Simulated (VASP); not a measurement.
# SrHgI3 (P4/mbm) in VASP: single point with PBE

Aim: the single point of SrHgI3 with PBE.

Program: VASP 6.6.1. These are calculated values, not measurements. Logs are shortened: lines on timing, memory, paths and dates and some standing lists are left out, and cuts for length are marked.

## (1) The cell of the first run

Symmetry: P4/mbm, No. 127, tetragonal system. Conventional cell: a = 8.111 Å, b = 8.111 Å, c = 5.736 Å, α = 90.00°, β = 90.00°, γ = 90.00°. Sr (site symmetry mmm) has 12 I at 3.83 to 4.29 Å and 8 Hg at 4.97 Å within 5.0 Å. Hg (site symmetry 4/m) has 6 I at 2.87 to 2.89 Å within 3.8 Å. Within 3.9 Å of I (site symmetry m2m) lie 2 Hg at 2.89 Å and 2 Sr at 3.83 Å. Within 3.8 Å of I (site symmetry 4/m) lie 2 Hg at 2.87 Å.

## (2) Single point, PBE

Contents of INCAR:

```
SYSTEM = SrHgI3
PREC = Accurate
ENCUT = 500
EDIFF = 1E-6
ISMEAR = 0
SIGMA = 0.1
LREAL = .False.
LASPH = .True.
NELM = 120
ALGO = Normal
ISIF = 2
LWAVE = .False.
LCHARG = .False.
GGA = PE
NBANDS = 54
GGA_COMPAT = .False.
```

Contents of KPOINTS:

```
regular mesh
0
Gamma
  2 2 4
  0 0 0
```

Contents of POSCAR:

```
SrHgI3
1.0
    8.1113561100      0.0000000000      0.0000000000
    0.0000000000      8.1113561100      0.0000000000
    0.0000000000      0.0000000000      5.7355949100
Sr Hg I
2 2 6
Direct
    0.0000000000      0.5000000000      0.5000000000
    0.5000000000      0.0000000000      0.5000000000
    0.5000000000      0.5000000000      0.0000000000
    0.0000000000      0.0000000000      0.0000000000
    0.7783883900      0.2783883900      0.0000000000
    0.7216116100      0.7783883900      0.0000000000
    0.5000000000      0.5000000000      0.5000000000
    0.2216116100      0.7216116100      0.0000000000
    0.2783883900      0.2216116100      0.0000000000
    0.0000000000      0.0000000000      0.5000000000
```

Potentials or basis: VASP PAW PBE potentials, release 64 (Sr_sv, Hg, I).

The run is started by

```bash
> cat potpaw_PBE.64/Sr_sv/POTCAR potpaw_PBE.64/Hg/POTCAR potpaw_PBE.64/I/POTCAR > POTCAR
> mpirun -np 1 vasp_std > vasp.out
```

OUTCAR:

```text
SYSTEM = SrHgI3
   PREC = Accurate
   ENCUT = 500
   EDIFF = 1E-6
   ISMEAR = 0
   LREAL = .False.
   LASPH = .True.
   NELM = 120
   ISIF = 2
   GGA = PE

 ion  position               nearest neighbor table
   1  0.000  0.500  0.500-   5 3.83   8 3.83   5 3.83   8 3.83   7 4.06  10 4.06  10 4.06   7 4.06
                             6 4.29   9 4.29   9 4.29   6 4.29
   2  0.500  0.000  0.500-   6 3.83   9 3.83   6 3.83   9 3.83   7 4.06  10 4.06   7 4.06  10 4.06
                             8 4.29   8 4.29   5 4.29   5 4.29
   3  0.500  0.500  0.000-   7 2.87   7 2.87   5 2.89   8 2.89   9 2.89   6 2.89
   4  0.000  0.000  0.000-  10 2.87  10 2.87   8 2.89   9 2.89   5 2.89   6 2.89
   5  0.778  0.278  0.000-   3 2.89   4 2.89   1 3.83   1 3.83   2 4.29   2 4.29
   6  0.722  0.778  0.000-   3 2.89   4 2.89   2 3.83   2 3.83   1 4.29   1 4.29
   7  0.500  0.500  0.500-   3 2.87   3 2.87   1 4.06   2 4.06   2 4.06   1 4.06
   8  0.222  0.722  0.000-   3 2.89   4 2.89   1 3.83   1 3.83   2 4.29   2 4.29
   9  0.278  0.222  0.000-   3 2.89   4 2.89   2 3.83   2 3.83   1 4.29   1 4.29
  10  0.000  0.000  0.500-   4 2.87   4 2.87   1 4.06   2 4.06   1 4.06   2 4.06

  LATTYP: Found a simple tetragonal cell.
 ALAT       =     8.1113561100
 C/A-ratio  =     0.7071067812

  Lattice vectors:

 A1 = (   8.1113561100,   0.0000000000,   0.0000000000)
 A2 = (   0.0000000000,   8.1113561100,   0.0000000000)
 A3 = (   0.0000000000,   0.0000000000,   5.7355949100)

Analysis of symmetry for initial positions (statically):
=====================================================================
 Subroutine PRICEL returns:
 Original cell was already a primitive cell.

 Routine SETGRP: Setting up the symmetry group for a
 simple tetragonal supercell.

 Subroutine GETGRP returns: Found 16 space group operations
 (whereof  8 operations were pure point group operations)
 out of a pool of 16 trial point group operations.

The static configuration has the point symmetry C_4h.
 The point group associated with its full space group is D_4h.

Analysis of symmetry for dynamics (positions and initial velocities):
=====================================================================
 Subroutine PRICEL returns:
 Original cell was already a primitive cell.

 Routine SETGRP: Setting up the symmetry group for a
 simple tetragonal supercell.

 Subroutine GETGRP returns: Found 16 space group operations
 (whereof  8 operations were pure point group operations)
 out of a pool of 16 trial point group operations.

The dynamic configuration has the point symmetry C_4h.
 The point group associated with its full space group is D_4h.

 Subroutine INISYM returns: Found 16 space group operations
 (whereof  8 operations are pure point group operations),
 and found     1 'primitive' translations

----------------------------------------------------------------------------------------

                                     Primitive cell

  volume of cell :     377.3683

  direct lattice vectors                    reciprocal lattice vectors
     8.111356110  0.000000000  0.000000000     0.123283947  0.000000000  0.000000000
     0.000000000  8.111356110  0.000000000     0.000000000  0.123283947  0.000000000
     0.000000000  0.000000000  5.735594910     0.000000000  0.000000000  0.174349830

  length of vectors
     8.111356110  8.111356110  5.735594910     0.123283947  0.123283947  0.174349830

  position of ions in fractional coordinates (direct lattice)
     0.000000000  0.500000000  0.500000000
     0.500000000  0.000000000  0.500000000
     0.500000000  0.500000000  0.000000000
     0.000000000  0.000000000  0.000000000
     0.778388390  0.278388390  0.000000000
     0.721611610  0.778388390  0.000000000
     0.500000000  0.500000000  0.500000000
     0.221611610  0.721611610  0.000000000
     0.278388390  0.221611610  0.000000000
     0.000000000  0.000000000  0.500000000

  ion indices of the primitive-cell ions
   primitive index   ion index
                 1           1
                 2           2
                 3           3
                 4           4
                 5           5
                 6           6
                 7           7
                 8           8
                 9           9
                10          10

----------------------------------------------------------------------------------------

 KPOINTS: regular mesh

Automatic generation of k-mesh.
 Grid dimensions read from file:
 generate k-points for:    2    2    4

 Generating k-lattice:

  Cartesian coordinates                     Fractional coordinates (reciprocal lattice)
     0.061641974  0.000000000  0.000000000     0.500000000  0.000000000  0.000000000
     0.000000000  0.061641974  0.000000000     0.000000000  0.500000000  0.000000000
     0.000000000  0.000000000  0.043587458     0.000000000  0.000000000  0.250000000

  Length of vectors
     0.061641974  0.061641974  0.043587458

  Shift w.r.t. Gamma in fractional coordinates (k-lattice)
     0.000000000  0.000000000  0.000000000

 Subroutine IBZKPT returns following result:
 ===========================================

 Found      9 irreducible k-points:

 Following reciprocal coordinates:
            Coordinates               Weight
  0.000000  0.000000  0.000000      1.000000
  0.500000  0.000000  0.000000      2.000000
  0.500000  0.500000  0.000000      1.000000
  0.000000  0.000000  0.250000      2.000000
  0.500000  0.000000  0.250000      4.000000
  0.500000  0.500000  0.250000      2.000000
  0.000000  0.000000  0.500000      1.000000
  0.500000  0.000000  0.500000      2.000000
  0.500000  0.500000  0.500000      1.000000
   k-points           NKPTS =      9   k-points in BZ     NKDIM =      9   number of bands    NBANDS=     54
   number of dos      NEDOS =    301   number of ions     NIONS =     10
   total plane-waves  NPLWV = 151200
   dimension x,y,z NGX =    60 NGY =   60 NGZ =   42
   dimension x,y,z NGXF=   120 NGYF=  120 NGZF=   84
   ions per type =               2   2   6
   NGX,Y,Z   is equivalent  to a cutoff of  12.30, 12.30, 12.17 a.u.
   NGXF,Y,Z  is equivalent  to a cutoff of  24.59, 24.59, 24.35 a.u.
 SYSTEM =  SrHgI3
   PREC   = accura    normal or accurate (medium, high low for compatibility)
   ISTART =      0    job   : 0-new  1-cont  2-samecut
   ICHARG =      2    charge: 1-file 2-atom 10-const
   ISPIN  =      1    spin polarized calculation?
   LNONCOLLINEAR =      F non collinear calculations
   LSORBIT =      F    spin-orbit coupling
   LASPH  =      T    aspherical Exc in radial PAW
   ENCUT  =  500.0 eV  36.75 Ry    6.06 a.u.  14.79 14.79 10.46*2*pi/ulx,y,z
   NELM   =    120;   NELMIN=  2; NELMDL= -5     # of ELM steps
   EDIFF  = 0.1E-05   stopping-criterion for ELM
   LREAL  =      F    real-space projection
   EDIFFG = 0.1E-04   stopping-criterion for IOM
   NSW    =      0    number of steps for IOM
   IBRION =     -1    ionic relax: 0-MD 1-quasi-New 2-CG
   NFREE  =      0    steps in history (QN), initial steepest desc. (CG)
   ISIF   =      2    stress and relaxation
   ISYM   =      2    0-nonsym 1-usesym 2-fastsym
   POTIM  = 0.5000    time-step for ionic-motion
   TEBEG  =    0.0;   TEEND  =   0.0 temperature during run
   PSTRESS=    0.0 pullay stress
   NELECT =      86.0000    total number of electrons
   NUPDOWN=      -1.0000    fix difference up-down
   EMIN   =  10.00;   EMAX   =-10.00  energy-range for DOS
   EFERMI =   0.00;   METHOD = LEGACY
   ISMEAR =     0;   SIGMA  =   0.10  broadening in eV -4-tet -1-fermi 0-gaus
   EFERMI_NEDOS =   21; number of points for ismear=-14 and -15
   IALGO  =     38    algorithm
   IMIX   =      4    mixing-type and parameters
     AMIX     =   0.40;   BMIX     =  1.00
     AMIX_MAG =   1.60;   BMIX_MAG =  1.00
  volume/ion in A,a.u.               =      37.74       254.66
  Fermi-wavevector in a.u.,A,eV,Ry     =   0.999967  1.889664 13.604939  0.999935
  Thomas-Fermi vector in A             =   2.132293
   LORBIT       =      0    0 simple, 1 ext, 2 COOP (PROOUT), +10 PAW based schemes
   GGA     = PE    functional components
   LHFCALC =     F    Hartree Fock is set to
   AEXX    =    0.0000 exact exchange contribution
   IVDW    =     0    specifies the selected vdW correction
   LEPSILON=     F    determine dielectric tensor
   LRPA    =     F    only Hartree local field effects (RPA)
 non-spin polarized calculation
 Gauss-broadening in eV      SIGMA  =   0.10
  energy-cutoff  :      500.00
  volume of cell :      377.37
 maximum number of plane-waves:      9656
 NGX is ok and might be reduce to    60

 number of electron      85.9999994 magnetization

 Free energy of the ion-electron system (eV)
  ---------------------------------------------------
  ext. energy  EPLUGINS =         0.00000000
  ---------------------------------------------------
  free energy    TOTEN  =       -19.05694318 eV

  energy without entropy =      -19.05248391  energy(sigma->0) =      -19.05471355

 E-fermi :   4.4826     XC(G=0):  -8.4345

 val. band max:        4.3521006447   @ k =   0.0000   0.0000   0.0000
 cond. band min:       4.5655887651   @ k =   0.0000   0.0000   0.5000
 fundamental gap:      0.2134881204
 Fermi energy:         4.4826280409

 k-point     1 :       0.0000    0.0000    0.0000
  band No.  band energies     occupation
      1     -33.7805      2.00000
      2     -33.7804      2.00000
      3     -15.6986      2.00000
      4     -15.6986      2.00000
      5     -15.6608      2.00000
      6     -15.6601      2.00000
[... 46 lines left out ...]
     53       7.1653      0.00000
     54       7.2849      0.00000

 k-point     2 :       0.5000    0.0000    0.0000
  band No.  band energies     occupation
      1     -33.7804      2.00000
      2     -33.7804      2.00000
      3     -15.6987      2.00000
      4     -15.6987      2.00000
      5     -15.6605      2.00000
      6     -15.6605      2.00000
[... 391 lines left out ...]
 k-point     9 :       0.5000    0.5000    0.5000
  band No.  band energies     occupation
      1     -33.7804      2.00000
      2     -33.7804      2.00000
      3     -15.6985      2.00000
      4     -15.6985      2.00000
      5     -15.6649      2.00000
      6     -15.6649      2.00000
[... 46 lines left out ...]
     53       7.2662      0.00000
     54       7.2871      0.00000

------------------------ aborting loop because EDIFF is reached ----------------------------------------

  FORCE on cell =-STRESS in cart. coord.  units (eV):
  Direction    XX          YY          ZZ          XY          YZ          ZX
  --------------------------------------------------------------------------------------
  -------------------------------------------------------------------------------------
  Total        8.8894761      8.8894761      7.6197022      0.0000000      0.0000000     -0.0000000
  in kB       37.7416899     37.7416899     32.3506622      0.0000000      0.0000000     -0.0000000
  external PRESSURE =      35.9446807 kB  Pullay stress =       0.0000000 kB

 VOLUME and BASIS-vectors are now :
 -----------------------------------------------------------------------------
  energy-cutoff  :      500.00
  volume of cell :      377.37
      direct lattice vectors                 reciprocal lattice vectors
     8.111356110  0.000000000  0.000000000     0.123283947  0.000000000  0.000000000
     0.000000000  8.111356110  0.000000000     0.000000000  0.123283947  0.000000000
     0.000000000  0.000000000  5.735594910     0.000000000  0.000000000  0.174349830

 POSITION                                       TOTAL-FORCE (eV/Angst)
 -----------------------------------------------------------------------------------
      0.00000      4.05568      2.86780         0.000000      0.000000     -0.000000
      4.05568      0.00000      2.86780         0.000000      0.000000     -0.000000
      4.05568      4.05568      0.00000         0.000000      0.000000     -0.000000
      0.00000      0.00000      0.00000         0.000000      0.000000     -0.000000
      6.31379      2.25811      0.00000         0.339803      0.339803      0.000000
      5.85325      6.31379      0.00000        -0.339803      0.339803      0.000000
      4.05568      4.05568      2.86780         0.000000      0.000000     -0.000000
      1.79757      5.85325      0.00000        -0.339803     -0.339803     -0.000000
      2.25811      1.79757      0.00000         0.339803     -0.339803     -0.000000
      0.00000      0.00000      2.86780         0.000000      0.000000     -0.000000
 -----------------------------------------------------------------------------------
    total drift:                               -0.000000      0.000000     -0.000000

  FREE ENERGIE OF THE ION-ELECTRON SYSTEM (eV)
  ---------------------------------------------------
  free  energy   TOTEN  =       -19.0569431805 eV

  energy  without entropy=      -19.0524839106  energy(sigma->0) =      -19.05471355
```

It took 2.7 min on 1 thread of Intel Xeon (Emerald Rapids), shared host; peak memory 0.48 GiB.

What came out:

```
Free energy            : -19.0569 eV
Pressure               : 3.6 GPa
Largest force          : 0.481 eV/Å
Band gap on the k mesh : zero (bands 43 and 44 overlap by 1.95 eV)
```

Forces in eV/Å, atoms in the order of the input:
```
Sr   0.000  0.000  0.000
Sr   0.000  0.000  0.000
Hg   0.000  0.000  0.000
Hg   0.000  0.000  0.000
I    0.340  0.340  0.000
I   -0.340  0.340  0.000
I    0.000  0.000  0.000
I   -0.340 -0.340  0.000
I    0.340 -0.340  0.000
I    0.000  0.000  0.000
```

Caveat: the k points lie up to 0.39 Å⁻¹ apart, too coarse for converged energies and pressures of a metal; spin-orbit coupling is left out, which moves the levels of the heavy elements.

The gap in the log of VASP goes by the Fermi energy; the results here count the filled bands.